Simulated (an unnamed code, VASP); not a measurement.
## One calculation of Cs3LaF2, two programs

File INCAR:

```
SYSTEM = Cs3LaF2
PREC = Accurate
ENCUT = 520
EDIFF = 1E-6
ISMEAR = 0
SIGMA = 0.1
LREAL = .FALSE.
LASPH = .TRUE.
NELM = 100
ALGO = Normal
ISIF = 2
LWAVE = .FALSE.
LCHARG = .FALSE.
GGA = PE
NBANDS = 35
```

KPOINTS

```
regular mesh
0
G
  3 3 2
  0 0 0
```

File POSCAR:

```
Cs3LaF2
1.0
    6.9962095600      0.0000000000      0.0000000000
   -3.4981047800      6.0588952100      0.0000000000
    0.0000000000      0.0000000000     10.5669759400
Cs La F
3 1 2
Direct
    0.5000000000      0.0000000000      0.0000000000
    0.0000000000      0.5000000000      0.0000000000
    0.5000000000      0.5000000000      0.0000000000
    0.0000000000      0.0000000000      0.5000000000
    0.3333333300      0.6666666700      0.5000000000
    0.6666666700      0.3333333300      0.5000000000
```

Input for the unnamed code:

```yaml
crystal:
  lattice:
    - [6.99620956, 0.0, 0.0]
    - [-3.49810478, 6.05889521, 0.0]
    - [0.0, 0.0, 10.56697594]
  atoms:
    - { symbol: Cs, position: [0.5, 0.0, 0.0] }
    - { symbol: Cs, position: [0.0, 0.5, 0.0] }
    - { symbol: Cs, position: [0.5, 0.5, 0.0] }
    - { symbol: La, position: [0.0, 0.0, 0.5] }
    - { symbol: F, position: [0.33333333, 0.66666667, 0.5] }
    - { symbol: F, position: [0.66666667, 0.33333333, 0.5] }
basis:
  ecutwfc: 420
kpoints:
  mp_grid: { grid: [3, 3, 2] }
hamiltonian:
  xc: pbe
scf:
  occupations: { method: gaussian, width: 0.1 }
  lower_state_search: "off"
output:
  forces: true
  stress: true
  eigenvalues: true
```

Alike in both runs: task single point; functional PBE; k mesh 3 × 3 × 2; occupations gaussian, width 0.1 eV; no spin polarisation.

|  | VASP | unnamed code |
| --- | --- | --- |
| version | VASP 6.6.1 | unnamed code |
| potentials or method | VASP PAW PBE potentials, release 64 (Cs_sv, La, F) | scalar-relativistic, plane waves, PAW |
| plane-wave cutoff (eV) | 520 | 420 |
| valence electrons in the cell | 52 | 52 |

```csv
,VASP,unnamed code,unnamed code less VASP
gap on the k mesh at the Fermi level (eV),none,none,-
pressure (GPa),-1.0,-0.9,+0.03
"traceless stress, the component that is largest in VASP (GPa)",-1.08,-1.08,+0.010
```

A gap of «none» marks a metal or a gap that the smearing closes.

Spin-orbit coupling is off throughout.

How long it took:

- unnamed code: 14 s of wall time on 1 thread of an Intel Xeon Platinum 8223CL (Skylake/Cascade Lake), started by `dft run input.yaml --threads 1 --pin off --max-ram 2560MiB --backend cpu --events-out ev --progress --plain --runs-dir out`.

Each run was timed once on a host shared with other jobs, which can slow it. A run may also have computed things that aren't shown. The unnamed code was a development build. These times show the scale of the cost.
